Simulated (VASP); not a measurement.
Sn5As3: single point with PBE

Crystal: Sn5As3.

```
Sn As
1.0
     7.92832    0.00000    0.00000
    -3.96416    6.86613    0.00000
     0.00000    0.00000    5.85328
Sn As
5 3
Direct
  0.66667 0.33333 0.25583
  0.66667 0.33333 0.74417
  0.86346 0.13654 0.00000
  0.86346 0.72693 0.00000
  0.27307 0.13654 0.00000
  0.44096 0.55904 0.00000
  0.44096 0.88191 0.00000
  0.11809 0.55904 0.00000
```

The cell was generated, and may not be a known phase.

```
Program                : VASP 6.6.1
Task                   : single point
Functional             : PBE
Potentials or basis    : VASP PAW PBE potentials, release 64 (Sn_d, As)
Cutoff                 : 500 eV
k mesh                 : 3 × 3 × 2
Occupations            : gaussian, width 0.2 eV
Spin                   : no spin polarisation
Dipole correction      : no
Further INCAR settings : ALGO = Normal; EDIFF = 1e-06; NBANDS = 52
```

| Quantity | Value |
| --- | --- |
| Pressure | -0.1 GPa |
| Largest force | 0.046 eV/Å |
| Band gap on the k mesh | zero (an odd number of electrons rules out a gap without spin polarisation) |

Forces on the atoms (eV/Å):
```
Sn   0.000  0.000 -0.001
Sn   0.000  0.000  0.001
Sn  -0.023  0.013  0.000
Sn   0.000 -0.026  0.000
Sn   0.023  0.013  0.000
As   0.040 -0.023  0.000
As   0.000  0.046  0.000
As  -0.040 -0.023  0.000
```

Stress tensor (GPa, compression positive):
```
-0.10  0.00  0.00
 0.00 -0.10  0.00
 0.00  0.00  0.01
```

Levels at points of the mesh, in eV from the Fermi level:
```tsv
k point	band 39	band 40	band 41	band 42	band 43	band 44	band 45	band 46	band 47	band 48
(0.00, 0.00, 0.00)	-1.37	-1.37	-1.19	-1.19	-0.88	0.51	0.51	0.52	1.22	1.22
(0.00, 0.00, 0.50)	-1.49	-1.32	-1.32	-0.86	-0.32	0.04	0.04	1.26	1.73	1.89
```

It took 2.3 min on 1 thread of Intel Xeon 8481C, on a shared host, peak memory 0.46 GiB.

Caveat: the k points lie up to 0.54 Å⁻¹ apart, too coarse for converged energies and pressures of a metal; spin-orbit coupling is left out, which moves the levels of the heavy elements.
